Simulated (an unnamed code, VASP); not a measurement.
**ZrS: VASP beside the unnamed code**

File INCAR:

```
  PREC = Accurate
  ENCUT = 520
  EDIFF = 1E-6
  ISMEAR = 0
  SIGMA = 0.15
  LREAL = False
  LASPH = True
  NELM = 80
  ALGO = Normal
  ISIF = 2
  LWAVE = False
  LCHARG = False
  GGA = PS
  NBANDS = 16
```

KPOINTS

```
regular mesh
0
Gamma
  16 16 16
```

Contents of POSCAR:

```
ZrS
1.0
    0.0000000000      2.6285319048      2.6285319048
    2.6285319048      0.0000000000      2.6285319048
    2.6285319048      2.6285319048      0.0000000000
Zr S
1 1
Direct
    0.0000000000      0.0000000000      0.0000000000
    0.5000000000      0.5000000000      0.5000000000
```

Input for the unnamed code:

```yaml
crystal:
  lattice:
    - [0.0, 2.6285319048, 2.6285319048]
    - [2.6285319048, 0.0, 2.6285319048]
    - [2.6285319048, 2.6285319048, 0.0]
  atoms:
    - { symbol: Zr, position: [0.0, 0.0, 0.0] }
    - { symbol: S, position: [0.5, 0.5, 0.5] }
basis:
  ecutwfc: 420
kpoints:
  mp_grid: { grid: [16, 16, 16] }
hamiltonian:
  xc: pbesol
  pseudopotentials: { kind: paw, paw: { folder: soft_1 } }
scf:
  occupations: { method: gaussian, width: 0.15 }
output:
  forces: true
  stress: true
  eigenvalues: true
```

Alike in both runs: task single point; functional PBEsol; k mesh 16 × 16 × 16; occupations gaussian, width 0.15 eV; no spin polarisation.

|  | VASP | unnamed code |
| --- | --- | --- |
| version | VASP 6.6.1 | unnamed code |
| potentials or method | VASP PAW PBE potentials, release 64 (Zr_sv, S) | scalar-relativistic, plane waves, PAW |
| plane-wave cutoff (eV) | 520 | 420 |
| valence electrons in the cell | 18 | 18 |

```tsv
	VASP	unnamed code	unnamed code less VASP
gap on the k mesh at the Fermi level (eV)	none	none	-
pressure (GPa)	-6.7	-6.9	-0.15
```

VASP's potentials were made for PBE, not for PBEsol, and the unnamed code warns of the same on its side. A gap of «none» marks a metal or a gap that the smearing closes.

Cost of the runs:

|  | VASP | unnamed code |
| --- | --- | --- |
| wall time | not given | 9.9 s |
| run on | 1 core | 1 thread |
| processor | Intel Xeon Platinum 8259CL (Skylake/Cascade Lake) | Arm Neoverse N1 |
| launch command | `mpirun -np 1 vasp_std > vasp.out` | `dft run input.yaml --threads 1 --pin off --max-ram 2048MiB --backend cpu --events-out ev --progress --plain --runs-dir out` |

Each run was timed once on a shared host, so it is rough. A time includes anything else that the run computed. The unnamed code was a development build. These times show the scale of the cost.
